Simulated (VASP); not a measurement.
# Ta2Si2O (R-3m) in VASP: a series of runs

Runs on Ta2Si2O. Level: PBE. Tasks: relaxation of cell and atoms, single point.

All numbers are computed with VASP 6.6.1; they aren't measurements. Logs are shortened: lines on timing, memory, paths and dates and some standing lists are left out, and cuts for length are marked.

## 1. The cell of the first run

It takes space group R-3m (No. 166, trigonal). Conventional cell: a = 4.564 Å, b = 4.564 Å, c = 14.790 Å, α = 90.00°, β = 90.00°, γ = 120.00°. Within 2.8 Å of Ta (site symmetry 3m) lie 1 Si at 1.98 Å and 3 O at 2.67 Å and 3 Ta at 2.77 Å. Within 2.7 Å of Si (site symmetry 3m) lie 1 Ta at 1.98 Å and 1 O at 2.52 Å and 3 Si at 2.64 Å. O (site symmetry -3m) has 2 Si at 2.52 Å and 6 Ta at 2.67 Å within 3.3 Å.

The cell was generated, and may not be a known phase.

## 2. Relaxation of cell and atoms, PBE

The input, INCAR:

```
PREC = Accurate
ENCUT = 600
EDIFF = 1E-7
ISMEAR = 0
SIGMA = 0.1
LREAL = F
LASPH = T
NELM = 60
ALGO = Normal
ISIF = 3
LWAVE = F
LCHARG = F
GGA = PE
IBRION = 2
NSW = 90
EDIFFG = -0.04
```

The input, KPOINTS:

```
regular mesh
0
Gamma
  6 6 6
```

The input, POSCAR:

```
Ta2Si2O
1.0
    2.2819248000      1.3174698900      4.9300396100
   -2.2819248000      1.3174698900      4.9300396100
    0.0000000000     -2.6349397900      4.9300396100
Ta Si O
2 2 1
Direct
    0.6955015400      0.6955015400      0.6955015400
    0.3044984600      0.3044984600      0.3044984600
    0.1703452700      0.1703452700      0.1703452700
    0.8296547300      0.8296547300      0.8296547300
    0.0000000000      0.0000000000      0.0000000000
```

Potentials or basis: VASP PAW PBE potentials, release 64 (Ta_pv, Si, O).

Started as:

```sh
cat potpaw_PBE.64/Ta_pv/POTCAR potpaw_PBE.64/Si/POTCAR potpaw_PBE.64/O/POTCAR > POTCAR
mpirun -np 1 vasp_std > vasp.out
```

OUTCAR:

```text
PREC = Accurate
   ENCUT = 600
   EDIFF = 1E-7
   ISMEAR = 0
   LREAL = F
   LASPH = T
   NELM = 60
   ISIF = 3
   GGA = PE
   IBRION = 2
   NSW = 90
   EDIFFG = -0.04

 ion  position               nearest neighbor table
   1  0.696  0.696  0.696-   4 1.98   5 2.67   5 2.67   5 2.67   2 2.77   2 2.77   2 2.77   3 3.37
                             3 3.37   3 3.37
   2  0.304  0.304  0.304-   3 1.98   5 2.67   5 2.67   5 2.67   1 2.77   1 2.77   1 2.77   4 3.37
                             4 3.37   4 3.37
   3  0.170  0.170  0.170-   2 1.98   5 2.52   4 2.64   4 2.64   4 2.64   1 3.37   1 3.37   1 3.37

   4  0.830  0.830  0.830-   1 1.98   5 2.52   3 2.64   3 2.64   3 2.64   2 3.37   2 3.37   2 3.37

   5  0.000  0.000  0.000-   3 2.52   4 2.52   1 2.67   2 2.67   1 2.67   1 2.67   2 2.67   2 2.67

  LATTYP: Found a trigonal (rhomboedric) cell.
 ALAT       =     5.5900087889
 COS(alpha) =     0.6667212138

  Lattice vectors:

 A1 = (   2.2819248000,   1.3174698900,   4.9300396100)
 A2 = (  -2.2819248000,   1.3174698900,   4.9300396100)
 A3 = (   0.0000000000,  -2.6349397900,   4.9300396100)

Analysis of symmetry for initial positions (statically):
=====================================================================
 Subroutine PRICEL returns:
 Original cell was already a primitive cell.

 Routine SETGRP: Setting up the symmetry group for a
 trigonal (rhombohedral) supercell.

 Subroutine GETGRP returns: Found 12 space group operations
 (whereof 12 operations were pure point group operations)
 out of a pool of 12 trial point group operations.

The static configuration has the point symmetry D_3d.

Analysis of symmetry for dynamics (positions and initial velocities):
=====================================================================
 Subroutine PRICEL returns:
 Original cell was already a primitive cell.

 Routine SETGRP: Setting up the symmetry group for a
 trigonal (rhombohedral) supercell.

 Subroutine GETGRP returns: Found 12 space group operations
 (whereof 12 operations were pure point group operations)
 out of a pool of 12 trial point group operations.

The dynamic configuration has the point symmetry D_3d.

 Subroutine INISYM returns: Found 12 space group operations
 (whereof 12 operations are pure point group operations),
 and found     1 'primitive' translations

----------------------------------------------------------------------------------------

                                     Primitive cell

  volume of cell :      88.9291

[... 111 lines left out ...]
   IALGO  =     38    algorithm
   IMIX   =      4    mixing-type and parameters
     AMIX     =   0.40;   BMIX     =  1.00
     AMIX_MAG =   1.60;   BMIX_MAG =  1.00
  volume/ion in A,a.u.               =      17.79       120.02
  Fermi-wavevector in a.u.,A,eV,Ry     =   1.211047  2.288548 19.954788  1.466636
  Thomas-Fermi vector in A             =   2.346575
   LORBIT       =      0    0 simple, 1 ext, 2 COOP (PROOUT), +10 PAW based schemes
   GGA     = PE    functional components
   LHFCALC =     F    Hartree Fock is set to
   AEXX    =    0.0000 exact exchange contribution
   IVDW    =     0    specifies the selected vdW correction
   LEPSILON=     F    determine dielectric tensor
   LRPA    =     F    only Hartree local field effects (RPA)
 conjugate gradient relaxation of ions
 non-spin polarized calculation
 Gauss-broadening in eV      SIGMA  =   0.10
  energy-cutoff  :      600.00
  volume of cell :       88.93
 maximum number of plane-waves:      3004
 NGX is ok and might be reduce to    48

--------------------------------------- Ionic step        1  -------------------------------------------

 number of electron      36.0000000 magnetization

 Free energy of the ion-electron system (eV)
  ---------------------------------------------------
  ext. energy  EPLUGINS =         0.00000000
  ---------------------------------------------------
  free energy    TOTEN  =       -30.61178660 eV

  energy without entropy =      -30.58068060  energy(sigma->0) =      -30.59623360

------------------------ aborting loop because EDIFF is reached ----------------------------------------

  FORCE on cell =-STRESS in cart. coord.  units (eV):
  Direction    XX          YY          ZZ          XY          YZ          ZX
  --------------------------------------------------------------------------------------
  -------------------------------------------------------------------------------------
  Total       -5.6608835     -5.6608835     42.3808291      0.0000000     -0.0000000      0.0000000
  in kB     -101.9884788   -101.9884782    763.5480001      0.0000000     -0.0000005      0.0000000
  external PRESSURE =     186.5236810 kB  Pullay stress =       0.0000000 kB
[... 98 lines left out ...]
  FREE ENERGIE OF THE ION-ELECTRON SYSTEM (eV)
  ---------------------------------------------------
  free  energy   TOTEN  =       -32.4799577113 eV

  energy  without entropy=      -32.4394949073  energy(sigma->0) =      -32.45972631

 E-fermi :   3.6810     XC(G=0):  -9.8767

 val. band max:        3.6636302249   @ k =  -0.1667   0.1667   0.0000
 cond. band min:       3.6887113299   @ k =   0.3333  -0.0000   0.0000
 fundamental gap:      0.0250811050
 Fermi energy:         3.6809533373

 k-point     1 :       0.0000    0.0000    0.0000
  band No.  band energies     occupation
      1     -31.3630      2.00000
      2     -31.3630      2.00000
      3     -30.9094      2.00000
      4     -30.5123      2.00000
      5     -29.8901      2.00000
      6     -29.8901      2.00000
[... 589 lines left out ...]
     21       4.9868      0.00000
     22       5.1174      0.00000

 [... further k-points ...]

[... ionic steps 4 to 62 ...]

--------------------------------------- Ionic step       63  -------------------------------------------

 number of electron      35.9999995 magnetization

------------------------ aborting loop because EDIFF is reached ----------------------------------------
[... 73 lines left out ...]
--------------------------------------- Ionic step       65  -------------------------------------------

 number of electron      35.9999998 magnetization

 Free energy of the ion-electron system (eV)
  ---------------------------------------------------
  ext. energy  EPLUGINS =         0.00000000
  ---------------------------------------------------
  free energy    TOTEN  =       -41.30017856 eV

  energy without entropy =      -41.28983570  energy(sigma->0) =      -41.29500713

 E-fermi :   8.1316     XC(G=0): -11.9233

 val. band max:        8.1283809524   @ k =   0.1667   0.1667   0.0000
 cond. band min:       8.1386650780   @ k =  -0.3333   0.3333   0.1667
 fundamental gap:      0.0102841256
 Fermi energy:         8.1316475136

 k-point     1 :       0.0000    0.0000    0.0000
  band No.  band energies     occupation
      1     -27.3600      2.00000
      2     -27.1407      2.00000
      3     -27.0214      2.00000
      4     -27.0214      2.00000
      5     -26.9929      2.00000
      6     -26.9929      2.00000
[... 623 lines left out ...]
  FREE ENERGIE OF THE ION-ELECTRON SYSTEM (eV)
  ---------------------------------------------------
  free  energy   TOTEN  =       -41.3001785564 eV

  energy  without entropy=      -41.2898357046  energy(sigma->0) =      -41.29500713

 reached required accuracy - stopping structural energy minimisation
```

OSZICAR:

```text
N       E                     dE             d eps       ncg     rms          rms(c)
DAV:   1     0.279861332592E+03    0.27986E+03   -0.20054E+04  1408   0.172E+03
DAV:   2    -0.154632194786E+02   -0.29532E+03   -0.29003E+03  1610   0.411E+02
[... 662 lines left out ...]
DAV:  12    -0.400102225520E+02    0.63415E-07   -0.11510E-07  1190   0.194E-03
  54 F= -.40010223E+02 E0= -.40001177E+02  d E =-.959604E+00
       N       E                     dE             d eps       ncg     rms          rms(c)
DAV:   1    -0.409354732804E+02   -0.92525E+00   -0.10436E+02  1502   0.815E+01    0.602E+00
DAV:   2    -0.406478290748E+02    0.28764E+00   -0.93118E+00  1696   0.210E+01    0.231E+00
DAV:   3    -0.404713834477E+02    0.17645E+00   -0.10365E+00  1812   0.576E+00    0.179E+00
DAV:   4    -0.404381975445E+02    0.33186E-01   -0.12863E-01  1648   0.230E+00    0.894E-01
DAV:   5    -0.404370366327E+02    0.11609E-02
```

Run time: 46 min. Hardware: 1 thread of Intel Xeon 6975P-C (Granite Rapids), shared host; peak memory 0.44 GiB.

What came out:

```
Free energy                           : -41.3002 eV
Relaxed volume                        : 14.31 Å³/atom
Relaxed cell                          : a = 7.303 Å, b = 7.303 Å, c = 7.303 Å, α = 27.15°, β = 27.15°, γ = 27.15°
Space group after relaxing (to 0.1 Å) : R-3m (No. 166)
Energy gained by relaxing             : 2137.7 meV/atom
Ionic steps                           : 65
Pressure after relaxing               : -0.2 GPa
Largest force after relaxing          : 0.003 eV/Å
Band gap on the k mesh                : zero (bands 18 and 19 overlap by 0.52 eV)
```

Forces in eV/Å, atoms in the order of the input:
```
Ta   0.000  0.000  0.001
Ta   0.000  0.000 -0.001
Si   0.000  0.000  0.003
Si   0.000  0.000 -0.003
O    0.000  0.000  0.000
```

Step by step:
| step | energy change (eV) | largest force (eV/Å) | pressure (GPa) | volume (Å³) |
| --- | --- | --- | --- | --- |
| 1 | 0.0000 | 12.9584 | 18.65 | 88.93 |
| 3 | -1.8682 | 0.3112 | -7.50 | 110.42 |
| 5 | -3.6496 | 0.7076 | -10.20 | 99.41 |
| 7 | -4.6009 | 1.8498 | -5.55 | 91.67 |
| 9 | -4.6357 | 1.2832 | -6.93 | 92.47 |
| 11 | -4.9877 | 1.5995 | 0.56 | 84.23 |
| 13 | -5.2931 | 1.5658 | 5.54 | 79.68 |
| 15 | -6.1015 | 0.4728 | 7.99 | 78.40 |
| 17 | -6.1839 | 0.7414 | 4.39 | 81.31 |
| 19 | -6.2386 | 0.3217 | 0.01 | 83.38 |
| 21 | -6.2453 | 0.0919 | 0.05 | 83.47 |
| 23 | -6.2564 | 0.0941 | -0.36 | 83.67 |
| 25 | -6.3293 | 0.0653 | -1.66 | 84.45 |
| 27 | -6.3815 | 1.6539 | -1.23 | 85.91 |
| 29 | -6.4140 | 1.2841 | -2.38 | 85.81 |
| 31 | -6.4197 | 1.2482 | -2.60 | 85.77 |
| 33 | -6.4219 | 1.2554 | -2.61 | 85.81 |
| 35 | -6.4295 | 1.2957 | -2.59 | 85.96 |
| 37 | -6.4152 | 1.7832 | -1.77 | 86.45 |
| 39 | -6.4402 | 1.4959 | -2.33 | 86.17 |
| 41 | -6.5155 | 1.6516 | -2.21 | 85.96 |
| 43 | -6.8179 | 2.3756 | -1.29 | 84.91 |
| 45 | -6.6234 | 7.0136 | 15.05 | 78.21 |
| 47 | -7.3039 | 4.4511 | 3.25 | 82.10 |
| 49 | -8.1825 | 4.7557 | -2.31 | 81.43 |
| 51 | -8.4388 | 4.3033 | -4.79 | 80.74 |
| 53 | -9.6677 | 1.5940 | -12.13 | 77.29 |
| 55 | -9.8249 | 0.4192 | -12.85 | 75.59 |
| 57 | -10.2965 | 0.3365 | 3.56 | 68.98 |
| 59 | -10.6718 | 0.3218 | 0.94 | 70.93 |
| 61 | -10.6723 | 0.3025 | 0.91 | 70.98 |
| 63 | -10.6812 | 0.2333 | -1.42 | 71.90 |
| 65 | -10.6884 | 0.0031 | -0.19 | 71.56 |

Final structure:
```
Ta Si O
1.0
     1.71423    0.98971    7.02961
    -1.71423    0.98971    7.02961
     0.00000   -1.97943    7.02961
Ta Si O
2 2 1
Direct
  0.72913 0.72913 0.72913
  0.27087 0.27087 0.27087
  0.13733 0.13733 0.13733
  0.86267 0.86267 0.86267
  0.00000 0.00000 0.00000
```

Levels at points of the mesh, in eV from the Fermi level:
```
           k point  band 16  band 17  band 18  band 19  band 20  band 21
(0.00, 0.00, 0.00)    -0.81    -0.52    -0.39    -0.39     0.09     0.09
(0.50, 0.00, 0.00)    -3.03    -1.40    -0.25     0.76     1.52     2.96
(0.50, 0.50, 0.00)    -2.67    -1.12    -0.16     0.39     1.59     2.11
(0.50, 0.50, 0.50)    -1.63    -1.53    -1.53     0.16     0.16     0.34
```

Caveat: the volume moved by over 15 % at a fixed basis, so the end points are rough; spin-orbit coupling is left out, which moves the levels of the heavy elements.

## 3. Single point, PBE, collinear spin

This run uses another cell than the first one, of 14.35 Å³/atom.

The input, INCAR:

```
PREC = Accurate
ENCUT = 520
EDIFF = 1E-6
ISMEAR = 0
SIGMA = 0.1
LREAL = False
LASPH = True
NELM = 150
ALGO = Normal
ISIF = 2
LWAVE = False
LCHARG = False
ISPIN = 2
MAGMOM = 1 1 0 0 0
LORBIT = 11
LMAXMIX = 4
GGA = PE
NBANDS = 30
```

The input, KPOINTS:

```
Automatic mesh
0
Gamma
  6 6 6
```

The input, POSCAR:

```
Ta2Si2O
1.0
    1.7046660372      0.9841893954      7.1298552008
   -1.7046660372      0.9841893954      7.1298552008
    0.0000000000     -1.9683787909      7.1298552008
Ta Si O
2 2 1
Direct
    0.7294319120      0.7294319120      0.7294319120
    0.2705680880      0.2705680880      0.2705680880
    0.1371800750      0.1371800750      0.1371800750
    0.8628199250      0.8628199250      0.8628199250
    0.0000000000      0.0000000000      0.0000000000
```

Potentials or basis: VASP PAW PBE potentials, release 64 (Ta_pv, Si, O).

Started as:

```sh
cat potpaw_PBE.64/Ta_pv/POTCAR potpaw_PBE.64/Si/POTCAR potpaw_PBE.64/O/POTCAR > POTCAR
mpirun -np 1 vasp_std > vasp.out
```

Run time: 4.2 min. Hardware: 1 thread of Intel Xeon 6975P-C (Granite Rapids), shared host; peak memory 0.59 GiB.

Results (log left out):

- Free energy: -41.4079 eV
- Pressure: 0.2 GPa
- Largest force: 0.026 eV/Å
- Band gap on the k mesh: zero (filled and empty bands overlap)
- Net moment: 0.00 μB per cell
- Valence electrons inside the program's atomic spheres: Ta 8.78; Si 1.77; O 4.95

Forces in eV/Å, atoms in the order of the input:
```
Ta   0.000  0.000  0.026
Ta   0.000  0.000 -0.026
Si   0.000  0.000  0.016
Si   0.000  0.000 -0.016
O    0.000  0.000  0.000
```

Stress tensor (GPa, compression positive):
```
0.11 0.00 0.00
0.00 0.11 0.00
0.00 0.00 0.32
```

Levels at points of the mesh, in eV from the Fermi level:
Spin up:
| k point | band 14 | band 15 | band 16 | band 17 | band 18 | band 19 | band 20 | band 21 | band 22 | band 23 |
| --- | --- | --- | --- | --- | --- | --- | --- | --- | --- | --- |
| (0.00, 0.00, 0.00) | -2.17 | -2.17 | -0.86 | -0.51 | -0.40 | -0.40 | 0.10 | 0.10 | 1.73 | 1.73 |
| (0.50, 0.00, 0.00) | -3.74 | -3.07 | -3.04 | -1.41 | -0.18 | 0.74 | 1.58 | 2.57 | 2.78 | 3.03 |
| (0.50, 0.50, 0.00) | -4.01 | -2.91 | -2.64 | -1.24 | -0.19 | 0.38 | 1.67 | 2.20 | 2.47 | 2.58 |
| (0.50, 0.50, 0.50) | -1.80 | -1.61 | -1.61 | -1.47 | -1.47 | 0.21 | 0.21 | 0.30 | 1.50 | 1.50 |
Spin down:
```
           k point  band 16  band 17  band 18  band 19  band 20  band 21
(0.00, 0.00, 0.00)    -0.86    -0.51    -0.40    -0.40     0.10     0.10
(0.50, 0.00, 0.00)    -3.04    -1.41    -0.18     0.74     1.58     2.57
(0.50, 0.50, 0.00)    -2.64    -1.24    -0.19     0.38     1.67     2.20
(0.50, 0.50, 0.50)    -1.61    -1.47    -1.47     0.21     0.21     0.30
```

Caveat: spin-orbit coupling is left out, which moves the levels of the heavy elements.

[end of part 1 of 2]
